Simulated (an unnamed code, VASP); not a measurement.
## One calculation of MoS2, two programs

File INCAR:

```
  PREC = Accurate
  ENCUT = 600
  EDIFF = 1E-6
  ISMEAR = 0
  SIGMA = 0.02
  LREAL = F
  LASPH = T
  NELM = 60
  ALGO = Normal
  ISIF = 3
  LWAVE = F
  LCHARG = F
  GGA = PE
  IVDW = 13
  IBRION = 2
  NSW = 100
  EDIFFG = -0.002
```

Contents of KPOINTS:

```
regular mesh
0
Gamma
  12 12 4
```

Contents of POSCAR:

```
MoS2
1.0
    3.1690000000      0.0000000000      0.0000000000
   -1.5845000000      2.7444345046      0.0000000000
    0.0000000000      0.0000000000     12.3240000000
Mo S
2 4
Direct
    0.3333333333      0.6666666667      0.2500000000
    0.6666666667      0.3333333333      0.7500000000
    0.3333333333      0.6666666667      0.6230000000
    0.6666666667      0.3333333333      0.1230000000
    0.3333333333      0.6666666667      0.8770000000
    0.6666666667      0.3333333333      0.3770000000
```

Input for the unnamed code:

```yaml
crystal:
  lattice:
    - [3.169, 0.0, 0.0]
    - [-1.5845, 2.7444345046, 0.0]
    - [0.0, 0.0, 12.324]
  atoms:
    - { symbol: Mo, position: [0.3333333333, 0.6666666667, 0.25] }
    - { symbol: Mo, position: [0.6666666667, 0.3333333333, 0.75] }
    - { symbol: S, position: [0.3333333333, 0.6666666667, 0.623] }
    - { symbol: S, position: [0.6666666667, 0.3333333333, 0.123] }
    - { symbol: S, position: [0.3333333333, 0.6666666667, 0.877] }
    - { symbol: S, position: [0.6666666667, 0.3333333333, 0.377] }
basis:
  ecutwfc: 420
kpoints:
  mp_grid: { grid: [12, 12, 4] }
hamiltonian:
  xc: pbe
  dispersion: d4
  pseudopotentials: { kind: paw }
scf:
  occupations: { method: gaussian, width: 0.02 }
output:
  forces: true
  stress: true
  eigenvalues: true
  write_density: true
  write_potential: true
  elf: true
  volumetric_format: npy
relax:
  adjacent_minimum: "off"
  f_tol: 0.002
  max_steps: 80
  cell: { stress_tol: 0.02 }
```

Alike in both runs: task relaxation of cell and atoms; functional PBE; dispersion D4; k mesh 12 × 12 × 4; occupations gaussian, width 0.02 eV; no spin polarisation.

|  | VASP | unnamed code |
| --- | --- | --- |
| version | VASP 6.6.1 | unnamed code |
| potentials or method | VASP PAW PBE potentials, release 64 (Mo_sv, S) | scalar-relativistic, plane waves, PAW |
| plane-wave cutoff (eV) | 600 | 420 |
| valence electrons in the cell | 52 | 52 |

|  | VASP | unnamed code | unnamed code less VASP |
| --- | --- | --- | --- |
| gap on the k mesh at the Fermi level, each at its own relaxed structure (eV) | 0.84 | 0.82 | -0.022 |
| relaxed volume (Å³/atom) | 17.47 | 17.46 | -0.011 |
| relaxed length of the cell vector where the two differ most in proportion (Å) | 12.175 | 12.163 | -0.0119 |

Run times:

|  | unnamed code | VASP |
| --- | --- | --- |
| wall time | 41 s | not given |
| run on | 2 threads | 1 core |
| processor | Intel Xeon at 2.7 GHz | Intel Xeon 6975P-C (Granite Rapids) |
| launch command | `dft run input.yaml --threads 2 --pin off --max-ram 5120MiB --backend cpu --events-out ev --progress --plain --runs-dir out` | `mpirun -np 1 vasp_std > vasp.out` |

Each run was timed once on a shared host, so it is rough. The unnamed code's time covers its whole relaxation, of 6 steps. The unnamed code was a development build. These times show the scale of the cost.
